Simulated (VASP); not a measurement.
# Sn (Im-3m) in VASP: a series of runs, part 2 of 2

VASP 6.6.1. Earlier steps stand in the parts before.

**5. Single point, LDA (14.01 Å³/atom)**

This run uses another cell than the first one, of 14.01 Å³/atom.

The input, INCAR:

```
ALGO = Normal
EDIFF = 1E-6
ENCUT = 500
GGA_COMPAT = False
ISIF = 2
ISMEAR = -1
LASPH = True
LCHARG = True
LELF = True
LREAL = False
LVHAR = True
LWAVE = False
NBANDS = 13
NELM = 120
PREC = Accurate
SIGMA = 0.08
```

The input, KPOINTS:

```
k-points
0
Gamma
  14 14 14
```

The input, POSCAR:

```
Sn
1.0
   -1.5184833164      1.5184833164      1.5184833164
    1.5184833164     -1.5184833164      1.5184833164
    1.5184833164      1.5184833164     -1.5184833164
Sn
1
Direct
    0.0000000000      0.0000000000      0.0000000000
```

Potentials or basis: VASP PAW LDA potentials, release 64 (Sn_d).

Run with:

```bash
$ cat potpaw_LDA.64/Sn_d/POTCAR > POTCAR
$ mpirun -np 1 vasp_std > vasp.out
```

Run time: 9.5 s. Hardware: 1 thread of Intel Xeon 8481C, shared host; peak memory 0.13 GiB.

It converged, with:

```yaml
Free_energy: -1.3803 eV
Pressure: 153.0 GPa
Band_gap_on_the_k_mesh: zero (bands 7 and 8 overlap by 17.37 eV)
```

Levels at points of the mesh, in eV from the Fermi level:
| k point | band 5 | band 6 | band 7 | band 8 | band 9 | band 10 |
| --- | --- | --- | --- | --- | --- | --- |
| (0.00, 0.00, 0.00) | -22.30 | -18.06 | 12.31 | 12.31 | 12.31 | 16.17 |
| (0.50, 0.00, 0.00) | -21.75 | -9.12 | -7.47 | 6.10 | 6.54 | 11.54 |
| (0.50, 0.50, 0.50) | -21.89 | -1.81 | -1.81 | -1.81 | 2.93 | 4.06 |

Caveat: the cell stands under pressure; spin-orbit coupling is left out, which moves the levels of the heavy elements.

**6. Relaxation of cell and atoms, LDA**

This run uses another cell than the first one, of 28.00 Å³/atom.

The input, INCAR:

```
  PREC = Accurate
  ENCUT = 500
  EDIFF = 1E-7
  ISMEAR = -1
  SIGMA = 0.08
  LREAL = False
  LASPH = True
  NELM = 120
  ALGO = Normal
  ISIF = 3
  LWAVE = False
  LCHARG = False
  IBRION = 2
  NSW = 60
  EDIFFG = -0.005
  GGA_COMPAT = False
  NELMIN = 4
```

The input, KPOINTS:

```
regular mesh
0
Gamma
  14 14 14
```

The input, POSCAR:

```
Sn
1.0
   -1.9129311828      1.9129311828      1.9129311828
    1.9129311828     -1.9129311828      1.9129311828
    1.9129311828      1.9129311828     -1.9129311828
Sn
1
Direct
    0.0000000000      0.0000000000      0.0000000000
```

Potentials or basis: VASP PAW LDA potentials, release 64 (Sn_d).

Run with:

```bash
$ cat potpaw_LDA.64/Sn_d/POTCAR > POTCAR
$ mpirun -np 1 vasp_std > vasp.out
```

OUTCAR:

```text
PREC = Accurate
   ENCUT = 500
   EDIFF = 1E-7
   ISMEAR = -1
   LREAL = False
   LASPH = True
   NELM = 120
   ISIF = 3
   IBRION = 2
   NSW = 60
   EDIFFG = -0.005
   NELMIN = 4

 ion  position               nearest neighbor table
   1  0.000  0.000  0.000-

  LATTYP: Found a body centered cubic cell.
 ALAT       =     3.8258623656

  Lattice vectors:

 A1 = (  -1.9129311828,   1.9129311828,   1.9129311828)
 A2 = (   1.9129311828,  -1.9129311828,   1.9129311828)
 A3 = (   1.9129311828,   1.9129311828,  -1.9129311828)

Analysis of symmetry for initial positions (statically):
=====================================================================
 Subroutine PRICEL returns:
[... 255 lines left out ...]

 k-point     1 :       0.0000    0.0000    0.0000
  band No.  band energies     occupation
      1     -12.8714      2.00000
      2     -12.8714      2.00000
      3     -12.8714      2.00000
      4     -12.6997      2.00000
      5     -12.6997      2.00000
      6      -2.9608      2.00000
      7      17.0763      0.00000
      8      17.0763      0.00000
      9      17.0763      0.00000
     10      20.9698      0.00000
     11      20.9698      0.00000
[... 309 lines left out ...]
 k-point    24 :       0.3571    0.2857   -0.0000
  band No.  band energies     occupation
      1     -12.8899      2.00000
      2     -12.7777      2.00000
      3     -12.7469      2.00000
      4     -12.6958      2.00000
      5     -12.6670      2.00000
      6       3.0667      2.00000
      7       5.4375      2.00000
      8       6.7573      2.00000
      9      12.8710      0.00000
     10      20.0027      0.00000
     11      21.3099      0.00000

 [... further k-points ...]

------------------------ aborting loop because EDIFF is reached ----------------------------------------

  FORCE on cell =-STRESS in cart. coord.  units (eV):
  Direction    XX          YY          ZZ          XY          YZ          ZX
  --------------------------------------------------------------------------------------
  -------------------------------------------------------------------------------------
  Total       -0.0003797     -0.0003797     -0.0003797     -0.0000000     -0.0000000      0.0000000
  in kB       -0.0238849     -0.0238849     -0.0238849     -0.0000000     -0.0000000      0.0000000
  external PRESSURE =      -0.0238849 kB  Pullay stress =       0.0000000 kB
[... 16 lines left out ...]
  FREE ENERGIE OF THE ION-ELECTRON SYSTEM (eV)
  ---------------------------------------------------
  free  energy   TOTEN  =        -4.4528642477 eV

  energy  without entropy=       -4.4433893629  energy(sigma->0) =       -4.44812681

 reached required accuracy - stopping structural energy minimisation
```

It took 27 s on 1 thread of Intel Xeon 8481C, shared host; peak memory 0.15 GiB.

Results:

* Free energy: -4.4529 eV
* Relaxed volume: 25.47 Å³/atom
* Relaxed cell: a = 3.210 Å, b = 3.210 Å, c = 3.210 Å, α = 109.47°, β = 109.47°, γ = 109.47°
* Space group after relaxing (to 0.1 Å): Im-3m (No. 229)
* Energy gained by relaxing: 39.4 meV/atom
* Ionic steps: 3
* Pressure after relaxing: 0.0 GPa
* Band gap on the k mesh: zero (bands 7 and 8 overlap by 11.05 eV)

Step by step:
| step | energy change (eV) | largest force (eV/Å) | pressure (GPa) | volume (Å³) |
| --- | --- | --- | --- | --- |
| 1 | 0.0000 | 0.0000 | -4.60 | 28.00 |
| 2 | -0.0366 | 0.0000 | 1.52 | 24.86 |
| 3 | -0.0394 | 0.0000 | 0.00 | 25.47 |

Final structure:
```
Sn
1.0
    -1.85345    1.85345    1.85345
     1.85345   -1.85345    1.85345
     1.85345    1.85345   -1.85345
Sn
1
Direct
  0.00000 0.00000 0.00000
```

Caveat: spin-orbit coupling is left out, which moves the levels of the heavy elements.

**7. The runs side by side**

| task | level | potentials or basis | cell | cutoff (eV) | gap on the mesh (eV) | pressure (GPa) |
| --- | --- | --- | --- | --- | --- | --- |
| single point | LDA | VASP PAW LDA potentials, release 64 (Sn_d) | a = 2.917 Å, angles 109.5°, 1 atom | 500 | none | 34.7 |
| single point | r2SCAN | VASP PAW PBE potentials, release 64 (Sn_d) | a = 2.365 Å, angles 109.5°, 1 atom | 550 | none | 535.3 |
| single point | LDA | VASP PAW LDA potentials, release 64 (Sn_d) | a = 2.630 Å, angles 109.5°, 1 atom | 500 | none | 153.0 |
| relaxation of cell and atoms | LDA | VASP PAW LDA potentials, release 64 (Sn_d) | relaxed from a = 3.313 Å, angles 109.5°, 1 atom | 500 | none | 0.0 |

Alike in all rows: no spin polarisation; k mesh 14 × 14 × 14; smearing fermi-dirac 0.08 eV.

Caveats: spin-orbit coupling is left out, which moves the levels of the heavy elements; the cell stands under pressure (at least some runs); the PAW data sets were made with another functional, which shifts forces and pressure a little (at least some runs).

Absolute energies hang on the potentials; compare differences alone.
